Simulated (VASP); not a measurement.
# Hf4Si (R-3m) in VASP: notebook

Runs on Hf4Si. Level: PBE. Tasks: single point.

Everything below comes from runs of VASP 6.6.1. Logs are shortened: lines on timing, memory, paths and dates and some standing lists are left out, and cuts for length are marked.

## 1. The cell of the first run

Symmetry: R-3m, No. 166, trigonal system. The conventional cell has a = 3.193 Å, b = 3.193 Å, c = 35.705 Å, α = 90.00°, β = 90.00°, γ = 120.00°. Hf (site symmetry 3m) has 3 Si at 2.82 Å and 9 Hf at 3.10 to 3.19 Å within 3.7 Å. Hf (site symmetry 3m) has 12 Hf at 3.10 to 3.23 Å within 4.1 Å. Within 3.7 Å of Si (site symmetry -3m) lie 6 Hf at 2.82 Å and 6 Si at 3.19 Å.

The cell was generated, and may not be a known phase.

## 2. Single point, PBE

File INCAR:

```
SYSTEM = Hf4Si
PREC = Accurate
ENCUT = 500
EDIFF = 1E-6
ISMEAR = 0
SIGMA = 0.2
LREAL = .FALSE.
LASPH = .TRUE.
NELM = 120
ALGO = Normal
ISIF = 2
LWAVE = .FALSE.
LCHARG = .FALSE.
GGA = PE
NBANDS = 30
GGA_COMPAT = .FALSE.
KPAR = 8
```

File KPOINTS:

```
Automatic mesh
0
G
  6 6 6
  0 0 0
```

File POSCAR:

```
Hf4Si
1.0
    1.5964267703      0.9216974272     11.9015379825
   -1.5964267703      0.9216974272     11.9015379825
    0.0000000000     -1.8433948495     11.9015379829
Hf Si
4 1
Direct
    0.3930403038      0.3930403038      0.3930403038
    0.7961957853      0.7961957853      0.7961957853
    0.2038042147      0.2038042147      0.2038042147
    0.6069596962      0.6069596962      0.6069596962
    0.0000000000      0.0000000000      0.0000000000
```

Potentials or basis: VASP PAW PBE potentials, release 64 (Hf_pv, Si).

Started as:

```console
$ cat potpaw_PBE.64/Hf_pv/POTCAR potpaw_PBE.64/Si/POTCAR > POTCAR
$ mpirun -np 8 vasp_std > vasp.out
```

OUTCAR:

```text
SYSTEM = Hf4Si
   PREC = Accurate
   ENCUT = 500
   EDIFF = 1E-6
   ISMEAR = 0
   LREAL = .FALSE.
   LASPH = .TRUE.
   NELM = 120
   ISIF = 2
   GGA = PE

 ion  position               nearest neighbor table
   1  0.393  0.393  0.393-   5 2.82   5 2.82   5 2.82   2 3.10   2 3.10   2 3.10
   2  0.796  0.796  0.796-   1 3.10   1 3.10   1 3.10   3 3.23   3 3.23   3 3.23
   3  0.204  0.204  0.204-   4 3.10   4 3.10   4 3.10   2 3.23   2 3.23   2 3.23
   4  0.607  0.607  0.607-   5 2.82   5 2.82   5 2.82   3 3.10   3 3.10   3 3.10
   5  0.000  0.000  0.000-   4 2.82   1 2.82   4 2.82   4 2.82   1 2.82   1 2.82

  LATTYP: Found a trigonal (rhomboedric) cell.
 ALAT       =    12.0434509560
 COS(alpha) =     0.9648580301

  Lattice vectors:

 A1 = (   1.5964267703,   0.9216974272,  11.9015379825)
 A2 = (  -1.5964267703,   0.9216974272,  11.9015379825)
 A3 = (   0.0000000000,  -1.8433948495,  11.9015379829)

Analysis of symmetry for initial positions (statically):
=====================================================================
 Subroutine PRICEL returns:
 Original cell was already a primitive cell.

 Routine SETGRP: Setting up the symmetry group for a
 trigonal (rhombohedral) supercell.

 Subroutine GETGRP returns: Found 12 space group operations
 (whereof 12 operations were pure point group operations)
 out of a pool of 12 trial point group operations.

The static configuration has the point symmetry D_3d.

Analysis of symmetry for dynamics (positions and initial velocities):
=====================================================================
 Subroutine PRICEL returns:
 Original cell was already a primitive cell.

 Routine SETGRP: Setting up the symmetry group for a
 trigonal (rhombohedral) supercell.

 Subroutine GETGRP returns: Found 12 space group operations
 (whereof 12 operations were pure point group operations)
 out of a pool of 12 trial point group operations.

The dynamic configuration has the point symmetry D_3d.

 Subroutine INISYM returns: Found 12 space group operations
 (whereof 12 operations are pure point group operations),
 and found     1 'primitive' translations

----------------------------------------------------------------------------------------

                                     Primitive cell

  volume of cell :     105.0731

  direct lattice vectors                    reciprocal lattice vectors
     1.596426770  0.921697427 11.901537983     0.313199459  0.180825792  0.028007585
    -1.596426770  0.921697427 11.901537983    -0.313199459  0.180825792  0.028007585
     0.000000000 -1.843394850 11.901537983     0.000000000 -0.361651583  0.028007585

  length of vectors
    12.043450956 12.043450956 12.043450956     0.362734466  0.362734466  0.362734466

  position of ions in fractional coordinates (direct lattice)
     0.393040304  0.393040304  0.393040304
     0.796195785  0.796195785  0.796195785
     0.203804215  0.203804215  0.203804215
     0.606959696  0.606959696  0.606959696
     0.000000000  0.000000000  0.000000000

  ion indices of the primitive-cell ions
   primitive index   ion index
                 1           1
                 2           2
                 3           3
                 4           4
                 5           5

----------------------------------------------------------------------------------------

 KPOINTS: Automatic mesh

Automatic generation of k-mesh.
 Grid dimensions read from file:
 generate k-points for:    6    6    6

 Generating k-lattice:

  Cartesian coordinates                     Fractional coordinates (reciprocal lattice)
     0.052199910  0.030137632  0.004667931     0.166666667  0.000000000  0.000000000
    -0.052199910  0.030137632  0.004667931     0.000000000  0.166666667  0.000000000
     0.000000000 -0.060275264  0.004667931     0.000000000  0.000000000  0.166666667

  Length of vectors
     0.060455744  0.060455744  0.060455744

  Shift w.r.t. Gamma in fractional coordinates (k-lattice)
     0.000000000  0.000000000  0.000000000

 Subroutine IBZKPT returns following result:
 ===========================================

 Found     32 irreducible k-points:

 Following reciprocal coordinates:
            Coordinates               Weight
  0.000000  0.000000  0.000000      1.000000
  0.166667  0.000000 -0.000000      6.000000
  0.333333  0.000000 -0.000000      6.000000
  0.500000  0.000000  0.000000      3.000000
  0.166667  0.166667  0.000000      6.000000
  0.333333  0.166667  0.000000     12.000000
[... 16 lines left out ...]
  0.500000  0.500000  0.166667      6.000000
 -0.333333  0.500000  0.166667     12.000000
 [... further k-points ...]
   k-points           NKPTS =     32   k-points in BZ     NKDIM =     32   number of bands    NBANDS=     30
   number of dos      NEDOS =    301   number of ions     NIONS =      5
   total plane-waves  NPLWV = 729000
   dimension x,y,z NGX =    90 NGY =   90 NGZ =   90
   dimension x,y,z NGXF=   180 NGYF=  180 NGZF=  180
   ions per type =               4   1
   NGX,Y,Z   is equivalent  to a cutoff of  12.42, 12.42, 12.42 a.u.
   NGXF,Y,Z  is equivalent  to a cutoff of  24.85, 24.85, 24.85 a.u.
 SYSTEM =  Hf4Si
   PREC   = accura    normal or accurate (medium, high low for compatibility)
   ISTART =      0    job   : 0-new  1-cont  2-samecut
   ICHARG =      2    charge: 1-file 2-atom 10-const
   ISPIN  =      1    spin polarized calculation?
   LNONCOLLINEAR =      F non collinear calculations
   LSORBIT =      F    spin-orbit coupling
   LASPH  =      T    aspherical Exc in radial PAW
   ENCUT  =  500.0 eV  36.75 Ry    6.06 a.u.  21.96 21.96 21.96*2*pi/ulx,y,z
   NELM   =    120;   NELMIN=  2; NELMDL= -5     # of ELM steps
   EDIFF  = 0.1E-05   stopping-criterion for ELM
   LREAL  =      F    real-space projection
   EDIFFG = 0.1E-04   stopping-criterion for IOM
   NSW    =      0    number of steps for IOM
   IBRION =     -1    ionic relax: 0-MD 1-quasi-New 2-CG
   NFREE  =      0    steps in history (QN), initial steepest desc. (CG)
   ISIF   =      2    stress and relaxation
   ISYM   =      2    0-nonsym 1-usesym 2-fastsym
   POTIM  = 0.5000    time-step for ionic-motion
   TEBEG  =    0.0;   TEEND  =   0.0 temperature during run
   PSTRESS=    0.0 pullay stress
   NELECT =      44.0000    total number of electrons
   NUPDOWN=      -1.0000    fix difference up-down
   EMIN   =  10.00;   EMAX   =-10.00  energy-range for DOS
   EFERMI =   0.00;   METHOD = LEGACY
   ISMEAR =     0;   SIGMA  =   0.20  broadening in eV -4-tet -1-fermi 0-gaus
   EFERMI_NEDOS =   21; number of points for ismear=-14 and -15
   IALGO  =     38    algorithm
   IMIX   =      4    mixing-type and parameters
     AMIX     =   0.40;   BMIX     =  1.00
     AMIX_MAG =   1.60;   BMIX_MAG =  1.00
  volume/ion in A,a.u.               =      21.01       141.81
  Fermi-wavevector in a.u.,A,eV,Ry     =   1.224791  2.314518 20.410261  1.500112
  Thomas-Fermi vector in A             =   2.359852
   LORBIT       =      0    0 simple, 1 ext, 2 COOP (PROOUT), +10 PAW based schemes
   GGA     = PE    functional components
   LHFCALC =     F    Hartree Fock is set to
   AEXX    =    0.0000 exact exchange contribution
   IVDW    =     0    specifies the selected vdW correction
   LEPSILON=     F    determine dielectric tensor
   LRPA    =     F    only Hartree local field effects (RPA)
 non-spin polarized calculation
 Gauss-broadening in eV      SIGMA  =   0.20
  energy-cutoff  :      500.00
  volume of cell :      105.07
 maximum number of plane-waves:      2682
 NGX is ok and might be reduce to    90

 number of electron      43.9999998 magnetization

 Free energy of the ion-electron system (eV)
  ---------------------------------------------------
  ext. energy  EPLUGINS =         0.00000000
  ---------------------------------------------------
  free energy    TOTEN  =       -45.60978615 eV

  energy without entropy =      -45.54697070  energy(sigma->0) =      -45.57837842

 E-fermi :   5.3290     XC(G=0): -11.2163

 val. band max:        5.2150999658   @ k =   0.5000   0.5000   0.0000
 cond. band min:       5.3511700204   @ k =  -0.3333  -0.3333   0.1667
 fundamental gap:      0.1360700545
 Fermi energy:         5.3289866887

 k-point     1 :       0.0000    0.0000    0.0000
  band No.  band energies     occupation
      1     -25.4953      2.00000
      2     -25.3616      2.00000
      3     -25.0370      2.00000
      4     -24.8538      2.00000
      5     -24.8538      2.00000
      6     -24.8439      2.00000
[... 22 lines left out ...]
     29       6.8242      0.00000
     30       8.9509      0.00000

 k-point     2 :       0.1667    0.0000   -0.0000
  band No.  band energies     occupation
      1     -25.4416      2.00000
      2     -25.3405      2.00000
      3     -25.1030      2.00000
      4     -25.0124      2.00000
      5     -24.9497      2.00000
      6     -24.9163      2.00000
[... 22 lines left out ...]
     29       7.4903      0.00000
     30       7.5350      0.00000

 k-point     3 :       0.3333    0.0000   -0.0000
  band No.  band energies     occupation
      1     -25.3832      2.00000
      2     -25.3637      2.00000
      3     -25.3134      2.00000
      4     -25.2925      2.00000
      5     -25.1639      2.00000
      6     -25.0658      2.00000
[... 22 lines left out ...]
     29       8.3357      0.00000
     30       8.7774      0.00000

 k-point     4 :       0.5000    0.0000    0.0000
  band No.  band energies     occupation
      1     -25.4867      2.00000
      2     -25.4537      2.00000
      3     -25.4236      2.00000
      4     -25.3901      2.00000
      5     -25.1280      2.00000
      6     -25.0699      2.00000
[... 616 lines left out ...]
     29       8.0417      0.00000
     30       8.7303      0.00000

 k-point    23 :       0.5000    0.5000    0.1667
  band No.  band energies     occupation
      1     -25.3840      2.00000
      2     -25.3644      2.00000
      3     -25.3119      2.00000
      4     -25.2924      2.00000
      5     -25.1613      2.00000
      6     -25.0699      2.00000
[... 22 lines left out ...]
     29       7.8619      0.00000
     30       9.2080      0.00000

 k-point    24 :      -0.3333    0.5000    0.1667
  band No.  band energies     occupation
      1     -25.4155      2.00000
      2     -25.3868      2.00000
      3     -25.3597      2.00000
      4     -25.3374      2.00000
      5     -25.1733      2.00000
      6     -25.1123      2.00000
[... 22 lines left out ...]
     29       7.7072      0.00000
     30       9.0365      0.00000

 [... further k-points ...]
[... 5 lines left out ...]
  --------------------------------------------------------------------------------------
  -------------------------------------------------------------------------------------
  Total       -0.2374981     -0.2374981     -0.1869713     -0.0000000      0.0000000      0.0000000
  in kB       -3.6214216     -3.6214216     -2.8509773     -0.0000000      0.0000000      0.0000000
  external PRESSURE =      -3.3646068 kB  Pullay stress =       0.0000000 kB

 VOLUME and BASIS-vectors are now :
 -----------------------------------------------------------------------------
  energy-cutoff  :      500.00
  volume of cell :      105.07
      direct lattice vectors                 reciprocal lattice vectors
     1.596426770  0.921697427 11.901537983     0.313199459  0.180825792  0.028007585
    -1.596426770  0.921697427 11.901537983    -0.313199459  0.180825792  0.028007585
     0.000000000 -1.843394850 11.901537983     0.000000000 -0.361651583  0.028007585

 POSITION                                       TOTAL-FORCE (eV/Angst)
 -----------------------------------------------------------------------------------
      0.00000      0.00000     14.03335         0.000000      0.000000      0.030881
      0.00000      0.00000     28.42786         0.000000     -0.000000     -0.049508
      0.00000      0.00000      7.27675         0.000000      0.000000      0.049508
      0.00000      0.00000     21.67126         0.000000     -0.000000     -0.030881
      0.00000      0.00000      0.00000         0.000000      0.000000     -0.000000
 -----------------------------------------------------------------------------------
    total drift:                               -0.000000     -0.000000      0.000000

  FREE ENERGIE OF THE ION-ELECTRON SYSTEM (eV)
  ---------------------------------------------------
  free  energy   TOTEN  =       -45.6097861452 eV

  energy  without entropy=      -45.5469706965  energy(sigma->0) =      -45.57837842
```

Run time: 8.4 min. Hardware: 8 MPI ranks of Intel Xeon Platinum 8259CL at 2.50GHz (Skylake/Cascade Lake), shared host; peak memory 1.3 GiB.

What came out:

```
Free energy            : -45.6098 eV
Pressure               : -0.3 GPa
Largest force          : 0.050 eV/Å
Band gap on the k mesh : zero (bands 22 and 23 overlap by 1.89 eV)
```

Forces on the atoms (eV/Å):
```
Hf   0.000  0.000  0.031
Hf   0.000  0.000 -0.050
Hf   0.000  0.000  0.050
Hf   0.000  0.000 -0.031
Si   0.000  0.000  0.000
```

Stress tensor (GPa, compression positive):
```
-0.36  0.00  0.00
 0.00 -0.36  0.00
 0.00  0.00 -0.29
```

Levels at points of the mesh, in eV from the Fermi level:
```csv
k point,band 19,band 20,band 21,band 22,band 23,band 24,band 25,band 26
"(0.00, 0.00, 0.00)",0.14,0.78,1.08,1.08,1.22,1.34,1.34,1.46
"(0.50, 0.00, 0.00)",-1.75,-1.11,-0.56,0.25,0.70,0.73,0.77,1.31
"(0.50, 0.50, 0.00)",-1.85,-1.32,-0.38,-0.11,0.56,0.58,0.99,1.77
"(0.50, 0.50, 0.50)",0.17,0.64,1.09,1.09,1.20,1.20,1.34,1.52
```

Caveat: the k points lie up to 0.38 Å⁻¹ apart, too coarse for converged energies and pressures of a metal; spin-orbit coupling is left out, which moves the levels of the heavy elements.

## 3. Single point, PBE

File INCAR:

```
PREC = Accurate ; ENCUT = 500
EDIFF = 1E-6 ; ISMEAR = 0
SIGMA = 0.2 ; LREAL = F
LASPH = T ; NELM = 120
ALGO = Normal ; ISIF = 2
LWAVE = F ; LCHARG = T
GGA = PE ; LELF = T
LVHAR = T ; NBANDS = 55
GGA_COMPAT = F
```

File KPOINTS:

```
Automatic mesh
0
Gamma
  3 3 3
```

File POSCAR:

```
Hf4Si
1.0
    4.3752574842      2.5260560873      3.3176465974
   -4.3752574842      2.5260560873      3.3176465974
    0.0000000000     -5.0521121715      3.3176465999
Hf Si
8 2
Direct
    0.6588564279      0.3411435721      0.0000000000
    0.0000000000      0.6588564279      0.3411435721
    0.3411435721      0.0000000000      0.6588564279
    0.3411435721      0.6588564279      0.0000000000
    0.0000000000      0.3411435721      0.6588564279
    0.6588564279      0.0000000000      0.3411435721
    0.0000000000      0.0000000000      0.0000000000
    0.5000000000      0.5000000000      0.5000000000
    0.7485224783      0.7485224783      0.7485224783
    0.2514775217      0.2514775217      0.2514775217
```

Potentials or basis: VASP PAW PBE potentials, release 64 (Hf_pv, Si).

Started as:

```console
$ cat potpaw_PBE.64/Hf_pv/POTCAR potpaw_PBE.64/Si/POTCAR > POTCAR
$ mpirun -np 1 vasp_std > vasp.out
```

It took 1.9 min on 1 thread of Intel Xeon 8481C, shared host; peak memory 0.33 GiB.

Results (log left out):

- Free energy: -87.9032 eV
- Pressure: -0.2 GPa
- Largest force: 0.043 eV/Å
- Band gap on the k mesh: zero (bands 44 and 45 overlap by 0.23 eV)

Forces on the atoms (eV/Å):
```
Hf  -0.024  0.000  0.000
Hf   0.012 -0.021  0.000
Hf   0.012  0.021  0.000
Hf   0.024  0.000  0.000
Hf  -0.012  0.021  0.000
Hf  -0.012 -0.021  0.000
Hf   0.000  0.000  0.000
Hf   0.000  0.000  0.000
Si   0.000  0.000 -0.043
Si   0.000  0.000  0.043
```

Stress tensor (GPa, compression positive):
```
-0.36  0.00  0.00
 0.00 -0.36  0.00
 0.00  0.00  0.10
```

Levels at points of the mesh, in eV from the Fermi level:
| k point | band 40 | band 41 | band 42 | band 43 | band 44 | band 45 | band 46 | band 47 | band 48 | band 49 |
| --- | --- | --- | --- | --- | --- | --- | --- | --- | --- | --- |
| (0.00, 0.00, 0.00) | -0.90 | -0.79 | -0.25 | -0.25 | -0.25 | -0.25 | -0.21 | 0.39 | 0.54 | 1.19 |

Caveat: spin-orbit coupling is left out, which moves the levels of the heavy elements.

The gap in the log of VASP goes by the Fermi energy; the results here count the filled bands.